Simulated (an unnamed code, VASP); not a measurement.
## B3As5: VASP beside the unnamed code

INCAR

```
PREC     = Accurate       # precision mode
ENCUT    = 600            # plane-wave cutoff, eV
EDIFF    = 1E-6           # SCF threshold, eV
ISMEAR   = 0              # smearing method
SIGMA    = 0.1            # smearing width, eV
LREAL    = False          # projectors in reciprocal space
LASPH    = True           # aspherical terms in the spheres
NELM     = 80             # most SCF steps
ALGO     = Fast           # electronic algorithm
ISIF     = 3              # what is computed and relaxed
LWAVE    = False          # write WAVECAR
LCHARG   = False          # write CHGCAR
GGA      = PE             # functional
IBRION   = 2              # ionic algorithm
NSW      = 100            # ionic steps
EDIFFG   = -0.01          # ionic threshold
```

Contents of KPOINTS:

```
Automatic mesh
0
Gamma
  12 12 4
```

Contents of POSCAR:

```
B3As5
1.0
    3.4616344780      0.0000000000      0.0000000000
   -1.7308172390      2.9978633965      0.0000000000
    0.0000000000      0.0000000000     13.0032094752
B As
3 5
Direct
    0.3333333333      0.6666666667      0.0414322361
    0.6666666667      0.3333333333      0.2559725375
    0.0000000000      0.0000000000      0.7086983123
    0.0000000000      0.0000000000      0.9917066055
    0.3333333333      0.6666666667      0.2047401546
    0.6666666667      0.3333333333      0.4189978390
    0.3333333333      0.6666666667      0.7513372957
    0.0000000000      0.0000000000      0.5316150193
```

Input for the unnamed code:

```yaml
crystal:
  lattice:
    - [3.461634478, 0.0, 0.0]
    - [-1.730817239, 2.9978633965, 0.0]
    - [0.0, 0.0, 13.0032094752]
  atoms:
    - { symbol: B, position: [0.3333333333, 0.6666666667, 0.0414322361] }
    - { symbol: B, position: [0.6666666667, 0.3333333333, 0.2559725375] }
    - { symbol: B, position: [0.0, 0.0, 0.7086983123] }
    - { symbol: As, position: [0.0, 0.0, 0.9917066055] }
    - { symbol: As, position: [0.3333333333, 0.6666666667, 0.2047401546] }
    - { symbol: As, position: [0.6666666667, 0.3333333333, 0.418997839] }
    - { symbol: As, position: [0.3333333333, 0.6666666667, 0.7513372957] }
    - { symbol: As, position: [0.0, 0.0, 0.5316150193] }
basis:
  ecutwfc: 420
kpoints:
  mp_grid: { grid: [12, 12, 4] }
hamiltonian:
  xc: pbe
scf:
  occupations: { method: gaussian, width: 0.1 }
output:
  forces: true
  stress: true
  eigenvalues: true
  write_density: true
  write_potential: true
  elf: true
  volumetric_format: npy
relax:
  adjacent_minimum: "off"
  f_tol: 0.01
  max_steps: 80
  cell: { stress_tol: 0.05 }
```

Alike in both runs: task relaxation of cell and atoms; functional PBE; k mesh 12 × 12 × 4; occupations gaussian, width 0.1 eV; no spin polarisation.

```csv
,VASP,unnamed code
version,VASP 6.6.1,unnamed code
potentials or method,"VASP PAW PBE potentials, release 64 (B, As)","scalar-relativistic, plane waves, PAW"
plane-wave cutoff (eV),600,420
valence electrons in the cell,34,84
```

|  | VASP | unnamed code | unnamed code less VASP |
| --- | --- | --- | --- |
| gap on the k mesh at the Fermi level, each at its own relaxed structure (eV) | none | none | - |
| relaxed volume (Å³/atom) | 16.69 | 16.64 | -0.052 |
| relaxed length of the cell vector where the two differ most in proportion (Å) | 3.457 | 3.452 | -0.0046 |

A gap of «none» marks a metal or a gap that the smearing closes. VASP's potentials hold 34 valence electrons a cell and the unnamed code's 84, so a difference there can come from the potentials and not from the codes.

Cost of the runs:

|  | VASP | unnamed code |
| --- | --- | --- |
| wall time | not given | 156 s |
| run on | 1 core | 1 thread |
| processor | virtual AMD Turin | Intel Xeon 6975P-C (Granite Rapids) |
| launch command | `mpirun -np 1 vasp_std > vasp.out` | `dft run input.yaml --threads 1 --pin off --max-ram 2560MiB --backend cpu --events-out ev --progress --plain --runs-dir out` |

Each time is that of a single run on a shared host, so it is rough. The unnamed code's time covers its whole relaxation, of 6 steps. The unnamed code was a development build. These times show the scale of the cost.
